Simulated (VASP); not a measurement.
Set up this calculation in VASP 6.6.1, as the native input.

```
Task                   : single point
Functional             : PBE
Dispersion             : D3(BJ)
Potentials or basis    : VASP PAW PBE potentials, release 64 (Al)
Cutoff                 : 500 eV
k mesh                 : 20 × 20 × 20
Occupations            : fermi-dirac, width 0.15 eV
Spin                   : no spin polarisation
Dipole correction      : no
Further INCAR settings : ALGO = Normal; EDIFF = 1e-06; NBANDS = 8
```

The structure of Al lies in POSCAR:

```
Al
1.0
    0.0000000000      1.8953341081      1.8953341081
    1.8953341081      0.0000000000      1.8953341081
    1.8953341081      1.8953341081      0.0000000000
Al
1
Direct
    0.0000000000      0.0000000000      0.0000000000
```

These files were run (other wordings do the same):

INCAR

```
SYSTEM = Al
PREC = Accurate ; ENCUT = 500
EDIFF = 1E-6 ; ISMEAR = -1
SIGMA = 0.15 ; LREAL = .FALSE.
LASPH = .TRUE. ; NELM = 120
ALGO = Normal ; ISIF = 2
LWAVE = .FALSE. ; LCHARG = .FALSE.
GGA = PE ; IVDW = 12
NBANDS = 8 ; GGA_COMPAT = .FALSE.
```

KPOINTS

```
regular mesh
0
G
  20 20 20
  0 0 0
```

Potentials or basis: VASP PAW PBE potentials, release 64 (Al).

The run is started by

```sh
$ cat potpaw_PBE.64/Al/POTCAR > POTCAR
$ mpirun -np 1 vasp_std > vasp.out
```

It gave:

```json
{
 "Pressure": "18.0 GPa",
 "Band gap on the k mesh": "zero (an odd number of electrons rules out a gap without spin polarisation)",
 "Dispersion energy per atom": "-0.411 eV"
}
```

Caveat: the cell stands under pressure.

Run time: 17 s on 1 thread of Intel Xeon 8481C, on a shared host, peak memory 0.14 GiB.
